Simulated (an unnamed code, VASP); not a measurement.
**Two plane-wave programs on MnAs**

```
As Mn
1.0
     5.72320    0.00000    0.00000
     0.00000    3.67230    0.00000
     0.00000    0.00000    6.36700
As Mn
4 4
Direct
  0.27450 0.25000 0.91840
  0.22550 0.75000 0.41840
  0.77450 0.25000 0.58160
  0.72550 0.75000 0.08160
  0.99530 0.25000 0.22290
  0.50470 0.75000 0.72290
  0.49530 0.25000 0.27710
  0.00470 0.75000 0.77710
```

Alike in both runs: task single point; functional PBE; k mesh 4 × 6 × 4; occupations fermi-dirac, width 0.1 eV; collinear spin; Hubbard terms Mn d U = 3.9 eV.

```csv
,VASP,unnamed code
version,VASP 6.6.1,unnamed code
potentials or method,"VASP PAW PBE potentials, release 64 (As, Mn_pv)","PAW, plane waves, scalar-relativistic"
plane-wave cutoff (eV),520,420
valence electrons in the cell,72,120
```

The unnamed code gave:

```
pressure (GPa)                                                : 15.4
traceless stress, the component that is largest in VASP (GPa) : 1.01
rms of the force components (eV/Å)                            : 0.160
net moment per atom (μB)                                      : 2.00
size of the moment on the site where the two differ most (μB) : 4.00
```

What did VASP give for the same quantities?

Pressure (GPa): 14.2; traceless stress, the component that is largest in VASP (GPa): 1.03; rms of the force components (eV/Å): 0.151; net moment per atom (μB): 1.98; size of the moment on the site where the two differ most (μB): 4.11.

Site moments also hang on the region over which each program counts them. The programs project onto different local orbitals, so the same U acts differently, and such runs can settle in different states. Atom by atom the forces differ by 0.012 eV/Å (rms over components). VASP's potentials hold 72 valence electrons a cell and the unnamed code's 120, so a difference there can come from the potentials and not from the codes. The unnamed code's warnings: filled band counts differ across k points.

Run times:

- unnamed code: 59 s of wall time on 2 threads of an Arm Neoverse V2, started by `dft run input.yaml --threads 2 --pin off --max-ram 5120MiB --backend cpu --events-out ev --progress --plain --runs-dir out`.

Each time is that of a single run on a shared host, so it is rough. A run may also have computed things that aren't shown. The unnamed code was a development build.
